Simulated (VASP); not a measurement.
# NaI in VASP: further runs

The runs below take NaI through single point, with HSE06.

Everything below comes from runs of VASP 6.6.1. Logs are shortened: lines on timing, memory, paths and dates and some standing lists are left out, and cuts for length are marked.

## 1. The cell of the first run

The structure is tetragonal, space group I4/mmm (No. 139). Conventional cell: a = 4.522 Å, b = 4.522 Å, c = 6.492 Å, α = 90.00°, β = 90.00°, γ = 90.00°. Within 4.2 Å of Na (site symmetry 4/mmm) lie 6 I at 3.20 to 3.25 Å. I (site symmetry 4/mmm) has 6 Na at 3.20 to 3.25 Å within 4.2 Å.

## 2. Single point, HSE06 (epitaxial xy strain -1.0%)

POSCAR reads:

```
NaI
1.0
    0.0000000000      3.1974233064      3.2458691141
    3.1974233064      0.0000000000      3.2458691141
    3.1974233064      3.1974233064      0.0000000000
Na I
1 1
Direct
    0.0000000000      0.0000000000      0.0000000000
    0.5000000000      0.5000000000      0.5000000000
```

INCAR.step1 reads:

```
SYSTEM = NaI
  PREC = Accurate
  ENCUT = 520
  EDIFF = 1E-5
  ISMEAR = 0
  SIGMA = 0.01
  LREAL = .FALSE.
  LASPH = .TRUE.
  NELM = 60
  ALGO = Normal
  ISIF = 2
  LWAVE = .TRUE.
  LCHARG = .FALSE.
  NBANDS = 14
  GGA = PE
  KPAR = 2
```

INCAR.step2 reads:

```
SYSTEM = NaI
  PREC = Accurate
  ENCUT = 520
  EDIFF = 1E-6
  ISMEAR = 0
  SIGMA = 0.01
  LREAL = .FALSE.
  LASPH = .TRUE.
  NELM = 60
  ALGO = Normal
  ISIF = 2
  LWAVE = .FALSE.
  LCHARG = .FALSE.
  GGA = PE
  LHFCALC = .TRUE.
  HFSCREEN = 0.2079
  PRECFOCK = Normal
  NBANDS = 14
  ISTART = 1
  KPAR = 2
```

KPOINTS reads:

```
regular mesh
0
G
  6 6 6
  0 0 0
```

Potentials or basis: VASP PAW PBE potentials, release 64 (Na_pv, I).

On the command line:

```sh
$ cat potpaw_PBE.64/Na_pv/POTCAR potpaw_PBE.64/I/POTCAR > POTCAR
$ cp INCAR.step1 INCAR
$ mpirun -np 2 vasp_std > vasp.out
$ cp INCAR.step2 INCAR
$ mpirun -np 2 vasp_std > vasp.out
```

OUTCAR:

```text
SYSTEM = NaI
   PREC = Accurate
   ENCUT = 520
   EDIFF = 1E-6
   ISMEAR = 0
   LREAL = .FALSE.
   LASPH = .TRUE.
   NELM = 60
   ISIF = 2
   GGA = PE
   LHFCALC = .TRUE.
   HFSCREEN = 0.2079
   PRECFOCK = Normal
   ISTART = 1

 ion  position               nearest neighbor table
   1  0.000  0.000  0.000-
   2  0.500  0.500  0.500-

  LATTYP: Found a body centered tetragonal cell.
 ALAT       =     4.5218394046
 C/A-ratio  =     1.4356410406

  Lattice vectors:

 A1 = (  -3.1974233064,   0.0000000000,   3.2458691141)
 A2 = (   3.1974233064,   0.0000000000,   3.2458691141)
 A3 = (   0.0000000000,   3.1974233064,  -3.2458691141)

Analysis of symmetry for initial positions (statically):
=====================================================================
 Subroutine PRICEL returns:
 Original cell was already a primitive cell.

 Routine SETGRP: Setting up the symmetry group for a
 body centered tetragonal supercell.

 Subroutine GETGRP returns: Found 16 space group operations
 (whereof 16 operations were pure point group operations)
 out of a pool of 16 trial point group operations.

The static configuration has the point symmetry D_4h.

Analysis of symmetry for dynamics (positions and initial velocities):
=====================================================================
 Subroutine PRICEL returns:
 Original cell was already a primitive cell.

 Routine SETGRP: Setting up the symmetry group for a
 body centered tetragonal supercell.

 Subroutine GETGRP returns: Found 16 space group operations
 (whereof 16 operations were pure point group operations)
 out of a pool of 16 trial point group operations.

The dynamic configuration has the point symmetry D_4h.

 Subroutine INISYM returns: Found 16 space group operations
 (whereof 16 operations are pure point group operations),
 and found     1 'primitive' translations

----------------------------------------------------------------------------------------

                                     Primitive cell

  volume of cell :      66.3684

  direct lattice vectors                    reciprocal lattice vectors
     0.000000000  3.197423306  3.245869114    -0.156375917  0.156375917  0.154041948
     3.197423306  0.000000000  3.245869114     0.156375917 -0.156375917  0.154041948
     3.197423306  3.197423306  0.000000000     0.156375917  0.156375917 -0.154041948

  length of vectors
     4.556224545  4.556224545  4.521839405     0.269510252  0.269510252  0.269510252

  position of ions in fractional coordinates (direct lattice)
     0.000000000  0.000000000  0.000000000
     0.500000000  0.500000000  0.500000000

  ion indices of the primitive-cell ions
   primitive index   ion index
                 1           1
                 2           2

----------------------------------------------------------------------------------------

 KPOINTS: regular mesh

Automatic generation of k-mesh.
 Grid dimensions read from file:
 generate k-points for:    6    6    6

 Generating k-lattice:

  Cartesian coordinates                     Fractional coordinates (reciprocal lattice)
    -0.026062653  0.026062653  0.025673658     0.166666667 -0.000000000  0.000000000
     0.026062653 -0.026062653  0.025673658    -0.000000000  0.166666667  0.000000000
     0.026062653  0.026062653 -0.025673658     0.000000000  0.000000000  0.166666667

  Length of vectors
     0.044918375  0.044918375  0.044918375

  Shift w.r.t. Gamma in fractional coordinates (k-lattice)
     0.000000000  0.000000000  0.000000000

 Subroutine IBZKPT returns following result:
 ===========================================

 Found     30 irreducible k-points:

 Following reciprocal coordinates:
            Coordinates               Weight
  0.000000  0.000000  0.000000      1.000000
  0.166667  0.000000  0.000000      8.000000
  0.333333 -0.000000  0.000000      8.000000
  0.500000 -0.000000  0.000000      4.000000
  0.166667  0.166667  0.000000      2.000000
  0.333333  0.166667  0.000000      8.000000
[... 16 lines left out ...]
  0.333333  0.000000  0.333333      4.000000
  0.500000 -0.000000  0.333333     16.000000
 [... further k-points ...]
   k-points           NKPTS =     30   k-points in BZ     NKDIM =    216   number of bands    NBANDS=     14
   number of dos      NEDOS =    301   number of ions     NIONS =      2
   total plane-waves  NPLWV =  46656
   dimension x,y,z NGX =    36 NGY =   36 NGZ =   36
   dimension x,y,z NGXF=    72 NGYF=   72 NGZF=   72
   ions per type =               1   1
   NGX,Y,Z   is equivalent  to a cutoff of  13.14, 13.14, 13.24 a.u.
   NGXF,Y,Z  is equivalent  to a cutoff of  26.27, 26.27, 26.47 a.u.
 SYSTEM =  NaI
   PREC   = accura    normal or accurate (medium, high low for compatibility)
   ISTART =      1    job   : 0-new  1-cont  2-samecut
   ICHARG =      0    charge: 1-file 2-atom 10-const
   ISPIN  =      1    spin polarized calculation?
   LNONCOLLINEAR =      F non collinear calculations
   LSORBIT =      F    spin-orbit coupling
   LASPH  =      T    aspherical Exc in radial PAW
   ENCUT  =  520.0 eV  38.22 Ry    6.18 a.u.   8.47  8.47  8.41*2*pi/ulx,y,z
   NELM   =     60;   NELMIN=  2; NELMDL=  0     # of ELM steps
   EDIFF  = 0.1E-05   stopping-criterion for ELM
   LREAL  =      F    real-space projection
   EDIFFG = 0.1E-04   stopping-criterion for IOM
   NSW    =      0    number of steps for IOM
   IBRION =     -1    ionic relax: 0-MD 1-quasi-New 2-CG
   NFREE  =      0    steps in history (QN), initial steepest desc. (CG)
   ISIF   =      2    stress and relaxation
   ISYM   =      3    0-nonsym 1-usesym 2-fastsym
   POTIM  = 0.5000    time-step for ionic-motion
   TEBEG  =    0.0;   TEEND  =   0.0 temperature during run
   PSTRESS=    0.0 pullay stress
   NELECT =      14.0000    total number of electrons
   NUPDOWN=      -1.0000    fix difference up-down
   EMIN   =  10.00;   EMAX   =-10.00  energy-range for DOS
   EFERMI =   0.00;   METHOD = LEGACY
   ISMEAR =     0;   SIGMA  =   0.01  broadening in eV -4-tet -1-fermi 0-gaus
   EFERMI_NEDOS =   21; number of points for ismear=-14 and -15
   IALGO  =     38    algorithm
   IMIX   =      1    mixing-type and parameters
     AMIX     =   0.40;   BMIX     =  1.00
     AMIX_MAG =   1.60;   BMIX_MAG =  1.00
  volume/ion in A,a.u.               =      33.18       223.94
  Fermi-wavevector in a.u.,A,eV,Ry     =   0.974534  1.841603 12.921683  0.949717
  Thomas-Fermi vector in A             =   2.105002
   LORBIT       =      0    0 simple, 1 ext, 2 COOP (PROOUT), +10 PAW based schemes
   GGA     = PE    functional components
   LHFCALC =     T    Hartree Fock is set to
   PRECFOCK=normal    Normal, Fast or Accurate (Low or Medium for compatibility)
   ENCUT4O =  -1.0   cutoff for four orbital integrals eV
   NKREDX  =     1    reduce k-point grid by
   NKREDY  =     1    reduce k-point grid by
   NKREDZ  =     1    reduce k-point grid by
   AEXX    =    0.2500 exact exchange contribution
   HFSCREEN=    0.2079 screening length (either q_TF or 0.3 A-1)
   HFSCREENC=   0.2079 screening length for correlation (either q_TF or 0.3 A-1)
   ENCUTFOCK=  -1.0 apply spherical cutoff to Coloumb kernel
   IVDW    =     0    specifies the selected vdW correction
   LEPSILON=     F    determine dielectric tensor
   LRPA    =     F    only Hartree local field effects (RPA)
 non-spin polarized calculation
 Gauss-broadening in eV      SIGMA  =   0.01
  energy-cutoff  :      520.00
  volume of cell :       66.37
 maximum number of plane-waves:      1809
 NGX is ok and might be reduce to    36

 number of electron      13.9999997 magnetization

 Free energy of the ion-electron system (eV)
  ---------------------------------------------------
  ext. energy  EPLUGINS =         0.00000000
  ---------------------------------------------------
  free energy    TOTEN  =        -6.25673764 eV

  energy without entropy =       -6.25673764  energy(sigma->0) =       -6.25673764

 E-fermi :   0.3743     XC(G=0):  -6.5283

 val. band max:        0.2553561641   @ k =   0.0000   0.0000   0.0000
 cond. band min:       4.9563445807   @ k =   0.0000   0.0000   0.0000
 fundamental gap:      4.7009884166
 Fermi energy:         0.3742539977

 k-point     1 :       0.0000    0.0000    0.0000
  band No.  band energies     occupation
      1     -24.5218      2.00000
      2     -24.5212      2.00000
      3     -24.5212      2.00000
      4     -11.7812      2.00000
      5       0.2372      2.00000
      6       0.2372      2.00000
      7       0.2554      2.00000
      8       4.9563      0.00000
      9       9.1890      0.00000
     10       9.2907      0.00000
     11       9.2907      0.00000
     12      11.1415      0.00000
     13      11.3229      0.00000
     14      11.7971      0.00000

 k-point     2 :       0.1667    0.0000    0.0000
  band No.  band energies     occupation
      1     -24.5229      2.00000
      2     -24.5216      2.00000
      3     -24.5212      2.00000
      4     -11.6925      2.00000
      5      -0.5393      2.00000
      6       0.1583      2.00000
      7       0.1591      2.00000
      8       5.7860      0.00000
      9       8.7600      0.00000
     10       9.4256      0.00000
     11       9.5209      0.00000
     12      10.6542      0.00000
     13      10.7552      0.00000
     14      12.3836      0.00000
[... 343 lines left out ...]
      1     -24.5246      2.00000
      2     -24.5231      2.00000
      3     -24.5227      2.00000
      4     -11.4227      2.00000
      5      -1.5241      2.00000
      6      -0.4453      2.00000
      7      -0.3878      2.00000
      8       6.3966      0.00000
      9       7.0864      0.00000
     10       9.7530      0.00000
     11      11.4411      0.00000
     12      11.5868      0.00000
     13      12.4440      0.00000
     14      15.7501      0.00000

 k-point    24 :       0.5000   -0.0000    0.3333
  band No.  band energies     occupation
      1     -24.5254      2.00000
      2     -24.5236      2.00000
      3     -24.5229      2.00000
      4     -11.3276      2.00000
      5      -1.7305      2.00000
      6      -0.8319      2.00000
      7      -0.4827      2.00000
      8       6.3366      0.00000
      9       7.3800      0.00000
     10      10.0760      0.00000
     11      11.0509      0.00000
     12      12.4671      0.00000
     13      14.1301      0.00000
     14      14.8227      0.00000

 [... further k-points ...]

------------------------ aborting loop because EDIFF is reached ----------------------------------------

  FORCE on cell =-STRESS in cart. coord.  units (eV):
  Direction    XX          YY          ZZ          XY          YZ          ZX
  --------------------------------------------------------------------------------------
  -------------------------------------------------------------------------------------
  Total        0.2625013      0.2625013      0.0938869      0.0000000      0.0000000      0.0000000
  in kB        6.3369570      6.3369570      2.2664925      0.0000000      0.0000000      0.0000000
  external PRESSURE =       4.9801355 kB  Pullay stress =       0.0000000 kB

 VOLUME and BASIS-vectors are now :
 -----------------------------------------------------------------------------
  energy-cutoff  :      520.00
  volume of cell :       66.37
      direct lattice vectors                 reciprocal lattice vectors
     0.000000000  3.197423306  3.245869114    -0.156375917  0.156375917  0.154041948
     3.197423306  0.000000000  3.245869114     0.156375917 -0.156375917  0.154041948
     3.197423306  3.197423306  0.000000000     0.156375917  0.156375917 -0.154041948

 POSITION                                       TOTAL-FORCE (eV/Angst)
 -----------------------------------------------------------------------------------
      0.00000      0.00000      0.00000         0.000000     -0.000000      0.000000
      3.19742      3.19742      3.24587        -0.000000      0.000000     -0.000000
 -----------------------------------------------------------------------------------
    total drift:                                0.000000      0.000000     -0.000000

  FREE ENERGIE OF THE ION-ELECTRON SYSTEM (eV)
  ---------------------------------------------------
  free  energy   TOTEN  =        -6.2567376361 eV

  energy  without entropy=       -6.2567376361  energy(sigma->0) =       -6.25673764
```

Wall time 24 min (2 MPI ranks of AMD EPYC 9R45 (Zen 5), shared host); peak memory 0.32 GiB.

What came out:

- Free energy: -6.2567 eV
- Pressure: 0.5 GPa
- Band gap on the k mesh: 4.70 eV

Caveat: the cell differs from its parent crystal (epitaxial xy strain -1.0%); the PAW data sets were made with another functional, which shifts forces and pressure a little; spin-orbit coupling is left out, which moves the levels of the heavy elements.

## 3. Single point, HSE06 (epitaxial 111 strain -2.5%)

POSCAR reads:

```
NaI
1.0
    0.0998229985      3.2488004972      3.2488004972
    3.2488004972      0.0998229985      3.2488004972
    3.2488004972      3.2488004972      0.0998229985
Na I
1 1
Direct
    0.0000000000      0.0000000000      0.0000000000
    0.5000000000      0.5000000000      0.5000000000
```

INCAR.step1 reads:

```
PREC = Accurate
ENCUT = 520
EDIFF = 1E-5
ISMEAR = 0
SIGMA = 0.01
LREAL = F
LASPH = T
NELM = 80
ALGO = Normal
ISIF = 2
LWAVE = T
LCHARG = F
GGA = PE
NBANDS = 14
KPAR = 2
```

INCAR.step2 reads:

```
PREC = Accurate
ENCUT = 520
EDIFF = 1E-6
ISMEAR = 0
SIGMA = 0.01
LREAL = F
LASPH = T
NELM = 80
ALGO = Normal
ISIF = 2
LWAVE = F
LCHARG = F
GGA = PE
LHFCALC = T
HFSCREEN = 0.2079
PRECFOCK = Normal
ISTART = 1
NBANDS = 14
KPAR = 2
```

KPOINTS reads:

```
regular mesh
0
Gamma
  6 6 6
```

Potentials or basis: VASP PAW PBE potentials, release 64 (Na_pv, I).

On the command line:

```sh
$ cat potpaw_PBE.64/Na_pv/POTCAR potpaw_PBE.64/I/POTCAR > POTCAR
$ cp INCAR.step1 INCAR
$ mpirun -np 2 vasp_std > vasp.out
$ cp INCAR.step2 INCAR
$ mpirun -np 2 vasp_std > vasp.out
```

Run time: 44 min. Hardware: 2 MPI ranks of Intel Xeon Platinum 8259CL at 2.50GHz (Skylake/Cascade Lake), shared host; peak memory 0.34 GiB.

The run converged. Its results:

| Item | Value |
| --- | --- |
| Free energy | -6.2491 eV |
| Pressure | 0.8 GPa |
| Band gap on the k mesh | 4.66 eV |

Stress tensor (GPa, compression positive):
```
 0.76 -0.26 -0.26
-0.26  0.76 -0.26
-0.26 -0.26  0.76
```

Levels at points of the mesh, in eV from the valence-band top:
| k point | band 3 | band 4 | band 5 | band 6 | band 7 | band 8 | band 9 | band 10 | band 11 | band 12 |
| --- | --- | --- | --- | --- | --- | --- | --- | --- | --- | --- |
| (0.00, 0.00, 0.00) | -24.84 | -12.15 | -0.23 | 0.00 | 0.00 | 4.66 | 8.59 | 9.12 | 9.12 | 10.95 |
| (0.50, 0.00, 0.00) | -24.84 | -11.74 | -2.54 | -0.51 | -0.38 | 5.95 | 8.26 | 8.59 | 10.24 | 11.47 |
| (0.50, 0.50, 0.00) | -24.84 | -11.65 | -2.26 | -1.04 | -0.83 | 5.46 | 6.38 | 11.17 | 12.77 | 12.82 |
| (0.50, 0.50, 0.50) | -24.84 | -11.80 | -2.59 | -0.28 | -0.28 | 6.14 | 8.72 | 8.72 | 10.08 | 11.53 |

Caveat: the cell differs from its parent crystal (epitaxial 111 strain -2.5%); the PAW data sets were made with another functional, which shifts forces and pressure a little; spin-orbit coupling is left out, which moves the levels of the heavy elements.

## 4. Single point, HSE06 (strain along [111] +4.0%)

POSCAR reads:

```
NaI
1.0
    0.0861258803      3.3158463918      3.3158463918
    3.3158463918      0.0861258803      3.3158463918
    3.3158463918      3.3158463918      0.0861258803
Na I
1 1
Direct
    0.0000000000      0.0000000000      0.0000000000
    0.5000000000      0.5000000000      0.5000000000
```

INCAR.step1 reads:

```
PREC     = Accurate       # precision mode
ENCUT    = 520            # plane-wave cutoff, eV
EDIFF    = 1E-5           # SCF threshold, eV
ISMEAR   = 0              # smearing method
SIGMA    = 0.01           # smearing width, eV
LREAL    = F              # projectors in reciprocal space
LASPH    = T              # aspherical terms in the spheres
NELM     = 60             # most SCF steps
ALGO     = Normal         # electronic algorithm
ISIF     = 2              # what is computed and relaxed
LWAVE    = T              # write WAVECAR
LCHARG   = F              # write CHGCAR
NBANDS   = 14             # bands
GGA      = PE             # functional
KPAR     = 2
```

INCAR.step2 reads:

```
PREC     = Accurate       # precision mode
ENCUT    = 520            # plane-wave cutoff, eV
EDIFF    = 1E-7           # SCF threshold, eV
ISMEAR   = 0              # smearing method
SIGMA    = 0.01           # smearing width, eV
LREAL    = F              # projectors in reciprocal space
LASPH    = T              # aspherical terms in the spheres
NELM     = 60             # most SCF steps
ALGO     = Normal         # electronic algorithm
ISIF     = 2              # what is computed and relaxed
LWAVE    = F              # write WAVECAR
LCHARG   = F              # write CHGCAR
GGA      = PE             # functional
LHFCALC  = T              # exact exchange
HFSCREEN = 0.2079         # screening, 1/A
PRECFOCK = Normal       
NBANDS   = 14             # bands
ISTART   = 1            
KPAR     = 2
```

KPOINTS is that of step 3.

On the command line:

```sh
$ cat potpaw_PBE.64/Na_pv/POTCAR potpaw_PBE.64/I/POTCAR > POTCAR
$ cp INCAR.step1 INCAR
$ mpirun -np 2 vasp_std > vasp.out
$ cp INCAR.step2 INCAR
$ mpirun -np 2 vasp_std > vasp.out
```

It took 45 min on 2 MPI ranks of Intel Xeon Platinum 8259CL at 2.50GHz (Skylake/Cascade Lake), shared host; peak memory 0.34 GiB.

It converged, with:

```
Free energy            : -6.2551 eV
Pressure               : -0.4 GPa
Band gap on the k mesh : 4.49 eV
```

Stress tensor (GPa, compression positive):
```
-0.38 -0.20 -0.20
-0.20 -0.38 -0.20
-0.20 -0.20 -0.38
```

Levels at points of the mesh, in eV from the valence-band top:
```tsv
k point	band 4	band 5	band 6	band 7	band 8	band 9	band 10	band 11
(0.00, 0.00, 0.00)	-11.93	-0.18	0.00	0.00	4.49	8.66	9.09	9.09
(0.50, 0.00, 0.00)	-11.60	-2.26	-0.42	-0.33	5.95	8.26	8.52	9.73
(0.50, 0.50, 0.00)	-11.53	-2.00	-0.89	-0.73	5.43	6.51	10.75	12.32
(0.50, 0.50, 0.50)	-11.65	-2.29	-0.25	-0.25	6.10	8.63	8.63	9.59
```

Caveat: the cell differs from its parent crystal (strain along [111] +4.0%); the PAW data sets were made with another functional, which shifts forces and pressure a little; spin-orbit coupling is left out, which moves the levels of the heavy elements.

## 5. Summary

```tsv
cell	gap on the mesh (eV)	pressure (GPa)
a = 4.556, b = 4.556, c = 4.522 Å, angles 60.2, 60.2, 59.5°, 2 atoms	4.70	0.5
a = 4.596 Å, angles 58.0°, 2 atoms	4.66	0.8
a = 4.690 Å, angles 58.3°, 2 atoms	4.49	-0.4
```

Alike in all rows: task single point; level HSE06; potentials or basis VASP PAW PBE potentials, release 64 (Na_pv, I); no spin polarisation; k mesh 6 × 6 × 6; cutoff (eV) 520; smearing gaussian 0.01 eV.

Caveats: the PAW data sets were made with another functional, which shifts forces and pressure a little; spin-orbit coupling is left out, which moves the levels of the heavy elements.

Absolute energies hang on the potentials; compare differences alone.
